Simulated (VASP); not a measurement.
Wanted: the native input for a VASP 6.6.1 run.

| Property | Result |
| --- | --- |
| Task | relaxation of cell and atoms |
| Functional | PBE |
| Potentials or basis | VASP PAW PBE potentials, release 64 (Co, Si, Ni) |
| Cutoff | 600 eV |
| k mesh | 6 × 6 × 4 |
| Occupations | gaussian, width 0.2 eV |
| Spin | no spin polarisation |
| Dipole correction | no |
| Further INCAR settings | ALGO = Normal; EDIFF = 1e-06; IBRION = 2; EDIFFG = -0.025; NSW = 80; ISIF = 3 |

The structure of Co2Si6Ni lies in POSCAR:

```
Co2Si6Ni
1.0
    3.6816736044      0.0081890024     -0.0452685221
   -1.8337449181      3.2276498064      0.0439267036
   -0.1114812195      0.0605480622      9.1621342676
Co Si Ni
2 6 1
Direct
    0.6887671108      0.3494323892      0.8390920689
    0.3252750532      0.6830454673      0.1753082030
    0.0049282792     -0.0044771236      0.7629497120
    0.3298527064      0.6749782595      0.4113464605
    0.6609088431      0.3518897279      0.0846626659
    0.6741751060      0.3363824107      0.5790306526
   -0.0023246551     -0.0129304735      0.2406156196
    0.3356671248      0.6509772413      0.9056121120
   -0.0172495684     -0.0292978989      0.5013825054
```

One way to write it, as run:

INCAR

```
PREC = Accurate ; ENCUT = 600
EDIFF = 1E-6 ; ISMEAR = 0
SIGMA = 0.2 ; LREAL = False
LASPH = True ; NELM = 60
ALGO = Normal ; ISIF = 3
LWAVE = False ; LCHARG = False
GGA = PE ; IBRION = 2
NSW = 80 ; EDIFFG = -0.025
```

KPOINTS

```
regular mesh
0
Gamma
  6 6 4
```

Potentials or basis: VASP PAW PBE potentials, release 64 (Co, Si, Ni).

Launch:

```console
$ cat potpaw_PBE.64/Co/POTCAR potpaw_PBE.64/Si/POTCAR potpaw_PBE.64/Ni/POTCAR > POTCAR
$ mpirun -np 1 vasp_std > vasp.out
```

It gave:

```
Relaxed volume                        : 12.94 Å³/atom
Relaxed cell                          : a = 3.791 Å, b = 3.791 Å, c = 9.353 Å, α = 89.94°, β = 90.06°, γ = 119.95°
Space group after relaxing (to 0.1 Å) : P-3m1 (No. 164)
Energy gained by relaxing             : 101.6 meV/atom
Ionic steps                           : 19
Pressure after relaxing               : 0.0 GPa
Largest force after relaxing          : 0.021 eV/Å
Band gap on the k mesh                : zero (bands 26 and 27 overlap by 3.08 eV)
```

Caveat: the run has no spin polarisation.

Run time: 49 min on 1 thread of Intel(R) Xeon(R) 6975P-C (Granite Rapids) (shared host), peak memory 0.52 GiB.
